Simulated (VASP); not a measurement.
# Sn (Immm) in VASP: notebook

Sn is run at these levels: PBEsol+D3(BJ); tasks: single point.

Everything below comes from runs of VASP 6.6.1. Logs are shortened: lines on timing, memory, paths and dates and some standing lists are left out, and cuts for length are marked.

## Step 1: The cell of the first run

Symmetry: Immm, No. 71, orthorhombic system. Conventional cell: a = 3.729 Å, b = 3.835 Å, c = 4.303 Å, α = 90.00°, β = 90.00°, γ = 90.00°. Sn (site symmetry mmm) has 14 Sn at 3.43 to 4.30 Å within 4.5 Å.

## Step 2: Single point, PBEsol+D3(BJ) (strain +0.080 along x and y, -0.080 along z)

The input, INCAR:

```
  ALGO = Fast
  EDIFF = 1E-6
  ENCUT = 520
  GGA = PS
  ISIF = 2
  ISMEAR = 0
  IVDW = 12
  LASPH = T
  LCHARG = F
  LREAL = F
  LWAVE = F
  NBANDS = 13
  NELM = 100
  PREC = Accurate
  SIGMA = 0.15
```

The input, KPOINTS:

```
k-points
0
Gamma
  20 20 20
```

The input, POSCAR:

```
Sn
1.0
   -1.8646621200      1.9175907600      2.1512746400
    1.8646621200     -1.9175907600      2.1512746400
    1.8646621200      1.9175907600     -2.1512746400
Sn
1
Direct
    0.0000000000      0.0000000000      0.0000000000
```

Potentials or basis: VASP PAW PBE potentials, release 64 (Sn_d).

Started as:

```console
$ cat potpaw_PBE.64/Sn_d/POTCAR > POTCAR
$ mpirun -np 1 vasp_std > vasp.out
```

OUTCAR:

```text
EDIFF = 1E-6
   ENCUT = 520
   GGA = PS
   ISIF = 2
   ISMEAR = 0
   IVDW = 12
   LASPH = T
   LREAL = F
   NELM = 100
   PREC = Accurate
 IVDW          = 12

 ion  position               nearest neighbor table
   1  0.000  0.000  0.000-

  LATTYP: Found a body centered orthorhombic cell.
 ALAT       =     3.7293242400
 B/A-ratio  =     1.0283851103
 C/A-ratio  =     1.1537074824

  Lattice vectors:

 A1 = (  -1.8646621200,   1.9175907600,   2.1512746400)
 A2 = (   1.8646621200,  -1.9175907600,   2.1512746400)
 A3 = (   1.8646621200,   1.9175907600,  -2.1512746400)

Analysis of symmetry for initial positions (statically):
=====================================================================
 Subroutine PRICEL returns:
 Original cell was already a primitive cell.

 Routine SETGRP: Setting up the symmetry group for a
 body centered orthorhombic supercell.

 Subroutine GETGRP returns: Found  8 space group operations
 (whereof  8 operations were pure point group operations)
 out of a pool of  8 trial point group operations.

The static configuration has the point symmetry D_2h.

Analysis of symmetry for dynamics (positions and initial velocities):
=====================================================================
 Subroutine PRICEL returns:
 Original cell was already a primitive cell.

 Routine SETGRP: Setting up the symmetry group for a
 body centered orthorhombic supercell.

 Subroutine GETGRP returns: Found  8 space group operations
 (whereof  8 operations were pure point group operations)
 out of a pool of  8 trial point group operations.

The dynamic configuration has the point symmetry D_2h.

 Subroutine INISYM returns: Found  8 space group operations
 (whereof  8 operations are pure point group operations),
 and found     1 'primitive' translations

----------------------------------------------------------------------------------------

                                     Primitive cell

  volume of cell :      30.7689

  direct lattice vectors                    reciprocal lattice vectors
    -1.864662120  1.917590760  2.151274640     0.000000000  0.260743851  0.232420348
     1.864662120 -1.917590760  2.151274640     0.268145094  0.000000000  0.232420348
     1.864662120  1.917590760 -2.151274640     0.268145094  0.260743851  0.000000000

  length of vectors
     3.432506624  3.432506624  3.432506624     0.349294395  0.354853505  0.374017577

  position of ions in fractional coordinates (direct lattice)
     0.000000000  0.000000000  0.000000000

  ion indices of the primitive-cell ions
   primitive index   ion index
                 1           1

----------------------------------------------------------------------------------------

 KPOINTS: k-points

Automatic generation of k-mesh.
 Grid dimensions read from file:
 generate k-points for:   20   20   20

 Generating k-lattice:

  Cartesian coordinates                     Fractional coordinates (reciprocal lattice)
     0.000000000  0.013037193  0.011621017     0.050000000  0.000000000  0.000000000
     0.013407255  0.000000000  0.011621017    -0.000000000  0.050000000  0.000000000
     0.013407255  0.013037193  0.000000000    -0.000000000  0.000000000  0.050000000

  Length of vectors
     0.017464720  0.017742675  0.018700879

  Shift w.r.t. Gamma in fractional coordinates (k-lattice)
     0.000000000  0.000000000  0.000000000

 Subroutine IBZKPT returns following result:
 ===========================================

 Found   1166 irreducible k-points:

 Following reciprocal coordinates:
            Coordinates               Weight
  0.000000  0.000000  0.000000      1.000000
  0.050000 -0.000000  0.000000      4.000000
  0.100000 -0.000000  0.000000      4.000000
  0.150000  0.000000  0.000000      4.000000
  0.200000 -0.000000  0.000000      4.000000
  0.250000 -0.000000  0.000000      4.000000
[... 16 lines left out ...]
 -0.450000  0.050000 -0.000000      8.000000
 -0.400000  0.050000 -0.000000      8.000000
 [... further k-points ...]
   k-points           NKPTS =   1166   k-points in BZ     NKDIM =   1166   number of bands    NBANDS=     13
   number of dos      NEDOS =    301   number of ions     NIONS =      1
   total plane-waves  NPLWV =  21952
   dimension x,y,z NGX =    28 NGY =   28 NGZ =   28
   dimension x,y,z NGXF=    56 NGYF=   56 NGZF=   56
   ions per type =               1
   NGX,Y,Z   is equivalent  to a cutoff of  13.56, 13.56, 13.56 a.u.
   NGXF,Y,Z  is equivalent  to a cutoff of  27.12, 27.12, 27.12 a.u.
 SYSTEM =  unknown system
   PREC   = accura    normal or accurate (medium, high low for compatibility)
   ISTART =      0    job   : 0-new  1-cont  2-samecut
   ICHARG =      2    charge: 1-file 2-atom 10-const
   ISPIN  =      1    spin polarized calculation?
   LNONCOLLINEAR =      F non collinear calculations
   LSORBIT =      F    spin-orbit coupling
   LASPH  =      T    aspherical Exc in radial PAW
   ENCUT  =  520.0 eV  38.22 Ry    6.18 a.u.   6.38  6.38  6.38*2*pi/ulx,y,z
   NELM   =    100;   NELMIN=  2; NELMDL= -5     # of ELM steps
   EDIFF  = 0.1E-05   stopping-criterion for ELM
   LREAL  =      F    real-space projection
   EDIFFG = 0.1E-04   stopping-criterion for IOM
   NSW    =      0    number of steps for IOM
   IBRION =     -1    ionic relax: 0-MD 1-quasi-New 2-CG
   NFREE  =      0    steps in history (QN), initial steepest desc. (CG)
   ISIF   =      2    stress and relaxation
   ISYM   =      2    0-nonsym 1-usesym 2-fastsym
   POTIM  = 0.5000    time-step for ionic-motion
   TEBEG  =    0.0;   TEEND  =   0.0 temperature during run
   PSTRESS=    0.0 pullay stress
   NELECT =      14.0000    total number of electrons
   NUPDOWN=      -1.0000    fix difference up-down
   EMIN   =  10.00;   EMAX   =-10.00  energy-range for DOS
   EFERMI =   0.00;   METHOD = LEGACY
   ISMEAR =     0;   SIGMA  =   0.15  broadening in eV -4-tet -1-fermi 0-gaus
   EFERMI_NEDOS =   21; number of points for ismear=-14 and -15
   IALGO  =     68    algorithm
   IMIX   =      4    mixing-type and parameters
     AMIX     =   0.40;   BMIX     =  1.00
     AMIX_MAG =   1.60;   BMIX_MAG =  1.00
  volume/ion in A,a.u.               =      30.77       207.64
  Fermi-wavevector in a.u.,A,eV,Ry     =   1.259158  2.379463 21.571747  1.585479
  Thomas-Fermi vector in A             =   2.392732
   LORBIT       =      0    0 simple, 1 ext, 2 COOP (PROOUT), +10 PAW based schemes
   GGA     = PS    functional components
   LHFCALC =     F    Hartree Fock is set to
   AEXX    =    0.0000 exact exchange contribution
   IVDW    =    12    specifies the selected vdW correction
   LEPSILON=     F    determine dielectric tensor
   LRPA    =     F    only Hartree local field effects (RPA)
 non-spin polarized calculation
 RMM-DIIS sequential band-by-band and
 Gauss-broadening in eV      SIGMA  =   0.15
  energy-cutoff  :      520.00
  volume of cell :       30.77
 maximum number of plane-waves:       842
 NGX is ok and might be reduce to    28

 number of electron      13.9999999 magnetization

 Free energy of the ion-electron system (eV)
  ---------------------------------------------------
  ext. energy  EPLUGINS =         0.00000000
  ---------------------------------------------------
  free energy    TOTEN  =        -4.14019182 eV

  energy without entropy =       -4.13376139  energy(sigma->0) =       -4.13697661

 E-fermi :   6.5375     XC(G=0):  -9.9355

 val. band max:        6.5356620703   @ k =  -0.3500  -0.3500   0.3000
 cond. band min:       6.5385346484   @ k =   0.2000   0.3000   0.0500
 fundamental gap:      0.0028725781
 Fermi energy:         6.5375287690

 k-point     1 :       0.0000    0.0000    0.0000
  band No.  band energies     occupation
      1     -14.8869      2.00000
      2     -14.8784      2.00000
      3     -14.8627      2.00000
      4     -14.8123      2.00000
      5     -14.7763      2.00000
      6      -3.7408      2.00000
      7      13.1421      0.00000
      8      13.2692      0.00000
      9      13.5796      0.00000
     10      17.5453      0.00000
     11      17.5522      0.00000
     12      18.1099      0.00000
     13      18.5565      0.00000

 k-point     2 :       0.0500   -0.0000    0.0000
  band No.  band energies     occupation
      1     -14.8855      2.00000
      2     -14.8769      2.00000
      3     -14.8615      2.00000
      4     -14.8128      2.00000
      5     -14.7769      2.00000
      6      -3.6945      2.00000
      7      12.7025      0.00000
      8      13.1895      0.00000
      9      13.4372      0.00000
     10      16.9988      0.00000
     11      17.9668      0.00000
     12      18.1198      0.00000
     13      18.5920      0.00000

 k-point     3 :       0.1000   -0.0000    0.0000
  band No.  band energies     occupation
      1     -14.8815      2.00000
      2     -14.8752      2.00000
      3     -14.8555      2.00000
      4     -14.8140      2.00000
      5     -14.7785      2.00000
      6      -3.5555      2.00000
      7      11.5545      0.00000
      8      13.0722      0.00000
      9      13.1310      0.00000
     10      16.5452      0.00000
     11      17.7938      0.00000
     12      18.1511      0.00000
     13      18.2512      0.00000

 k-point     4 :       0.1500    0.0000    0.0000
  band No.  band energies     occupation
      1     -14.8761      2.00000
      2     -14.8756      2.00000
      3     -14.8428      2.00000
      4     -14.8158      2.00000
      5     -14.7808      2.00000
      6      -3.3242      2.00000
      7      10.1793      0.00000
      8      12.5989      0.00000
      9      13.0389      0.00000
     10      16.1638      0.00000
     11      17.2663      0.00000
     12      17.7590      0.00000
     13      18.4994      0.00000

 k-point     5 :       0.2000   -0.0000    0.0000
  band No.  band energies     occupation
      1     -14.8788      2.00000
      2     -14.8691      2.00000
      3     -14.8250      2.00000
      4     -14.8178      2.00000
      5     -14.7834      2.00000
      6      -3.0015      2.00000
      7       8.7653      0.00000
      8      12.1029      0.00000
      9      12.9123      0.00000
     10      15.8252      0.00000
     11      16.7643      0.00000
     12      17.4707      0.00000
     13      18.8552      0.00000
[... 257 lines left out ...]
 k-point    22 :       0.5000    0.0500    0.0000
  band No.  band energies     occupation
      1     -14.8928      2.00000
      2     -14.8597      2.00000
      3     -14.8159      2.00000
      4     -14.7855      2.00000
      5     -14.7402      2.00000
      6      -0.0947      2.00000
      7       2.6882      2.00000
      8      10.1568      0.00000
      9      11.9576      0.00000
     10      14.9706      0.00000
     11      15.7150      0.00000
     12      17.8899      0.00000
     13      20.9567      0.00000

 k-point    23 :      -0.4500    0.0500   -0.0000
  band No.  band energies     occupation
      1     -14.8918      2.00000
      2     -14.8590      2.00000
      3     -14.8166      2.00000
      4     -14.7858      2.00000
      5     -14.7464      2.00000
      6      -0.5423      2.00000
      7       3.3112      2.00000
      8      10.2798      0.00000
      9      11.9946      0.00000
     10      15.0449      0.00000
     11      15.7204      0.00000
     12      17.5489      0.00000
     13      21.4402      0.00000

 k-point    24 :      -0.4000    0.0500   -0.0000
  band No.  band energies     occupation
      1     -14.8897      2.00000
      2     -14.8583      2.00000
      3     -14.8176      2.00000
      4     -14.7865      2.00000
      5     -14.7582      2.00000
      6      -1.1475      2.00000
      7       4.2766      2.00000
      8      10.4997      0.00000
      9      12.0822      0.00000
     10      15.1854      0.00000
     11      15.7793      0.00000
     12      17.2763      0.00000
     13      21.4183      0.00000

 [... further k-points ...]

------------------------ aborting loop because EDIFF is reached ----------------------------------------

 Edisp (eV)   -0.34226

 E8    (eV) :    -0.2410

  FORCE on cell =-STRESS in cart. coord.  units (eV):
  Direction    XX          YY          ZZ          XY          YZ          ZX
  --------------------------------------------------------------------------------------
  -------------------------------------------------------------------------------------
  Total      -1.49392    -1.49567    -1.37348     0.00000     0.00000     0.00000
  in kB     -77.79020   -77.88142   -71.51875     0.00000     0.00000     0.00000
  external pressure =      -75.73 kB  Pullay stress =        0.00 kB

 VOLUME and BASIS-vectors are now :
 -----------------------------------------------------------------------------
  energy-cutoff  :      520.00
  volume of cell :       30.77
      direct lattice vectors                 reciprocal lattice vectors
    -1.864662120  1.917590760  2.151274640     0.000000000  0.260743851  0.232420348
     1.864662120 -1.917590760  2.151274640     0.268145094  0.000000000  0.232420348
     1.864662120  1.917590760 -2.151274640     0.268145094  0.260743851  0.000000000

 POSITION                                       TOTAL-FORCE (eV/Angst)
 -----------------------------------------------------------------------------------
      0.00000      0.00000      0.00000         0.000000     -0.000000     -0.000000
 -----------------------------------------------------------------------------------
    total drift:                               -0.000000     -0.000000     -0.000000

  FREE ENERGIE OF THE ION-ELECTRON SYSTEM (eV)
  ---------------------------------------------------
  free  energy   TOTEN  =        -4.4824483421 eV

  energy  without entropy=       -4.4760179106  energy(sigma->0) =       -4.47923313
```

Wall time 8.1 min (1 thread of Intel Xeon Platinum 8488C (Sapphire Rapids), shared host); peak memory 0.51 GiB.

What came out:

- Free energy: -4.4824 eV
- Pressure: -7.6 GPa
- Band gap on the k mesh: zero (bands 7 and 8 overlap by 8.50 eV)
- Dispersion energy per atom: -0.342 eV

Stress tensor (GPa, compression positive):
```
-7.78  0.00  0.00
 0.00 -7.79  0.00
 0.00  0.00 -7.15
```

Caveat: the cell differs from its parent crystal (strain +0.080 along x and y, -0.080 along z); the cell stands under tension; the PAW data sets were made with another functional, which shifts forces and pressure a little; spin-orbit coupling is left out, which moves the levels of the heavy elements.

## Step 3: Single point, PBEsol+D3(BJ) (strain +0.040 along x and y, +0.000 along z)

The input, INCAR:

```
PREC = Accurate
ENCUT = 520
EDIFF = 1E-6
ISMEAR = 0
SIGMA = 0.15
LREAL = False
LASPH = True
NELM = 60
ALGO = Fast
ISIF = 2
LWAVE = False
LCHARG = False
GGA = PS
IVDW = 12
NBANDS = 13
```

The input, KPOINTS:

```
Automatic mesh
0
Gamma
  20 20 20
```

The input, POSCAR:

```
Sn
1.0
   -1.7956005600      1.8465688800      2.3383420000
    1.7956005600     -1.8465688800      2.3383420000
    1.7956005600      1.8465688800     -2.3383420000
Sn
1
Direct
    0.0000000000      0.0000000000      0.0000000000
```

Potentials or basis: VASP PAW PBE potentials, release 64 (Sn_d).

Started as:

```console
$ cat potpaw_PBE.64/Sn_d/POTCAR > POTCAR
$ mpirun -np 1 vasp_std > vasp.out
```

Wall time 6.5 min (1 thread of Intel Xeon Platinum 8488C (Sapphire Rapids), shared host); peak memory 0.52 GiB.

It converged, with:

```
Free energy                : -4.4786 eV
Pressure                   : -7.1 GPa
Band gap on the k mesh     : zero (bands 7 and 8 overlap by 8.28 eV)
Dispersion energy per atom : -0.340 eV
```

Stress tensor (GPa, compression positive):
```
-6.98  0.00  0.00
 0.00 -7.46  0.00
 0.00  0.00 -6.91
```

Levels at points of the mesh, in eV from the Fermi level:
| k point | band 4 | band 5 | band 6 | band 7 | band 8 | band 9 | band 10 | band 11 |
| --- | --- | --- | --- | --- | --- | --- | --- | --- |
| (0.00, 0.00, 0.00) | -21.40 | -21.36 | -10.27 | 6.46 | 6.53 | 6.91 | 10.55 | 10.70 |
| (0.50, 0.00, 0.00) | -21.34 | -21.32 | -6.73 | -4.02 | 4.55 | 5.68 | 8.82 | 9.56 |
| (0.00, 0.50, 0.00) | -21.33 | -21.32 | -6.52 | -3.96 | 4.18 | 5.34 | 8.37 | 9.04 |
| (0.50, 0.50, 0.00) | -21.33 | -21.30 | -5.46 | -3.36 | 2.01 | 2.61 | 5.47 | 5.96 |
| (0.50, 0.50, 0.50) | -21.31 | -21.31 | -4.34 | -2.56 | 0.89 | 1.46 | 4.22 | 5.10 |

Caveat: the cell differs from its parent crystal (strain +0.040 along x and y, +0.000 along z); the cell stands under tension; the PAW data sets were made with another functional, which shifts forces and pressure a little; spin-orbit coupling is left out, which moves the levels of the heavy elements.
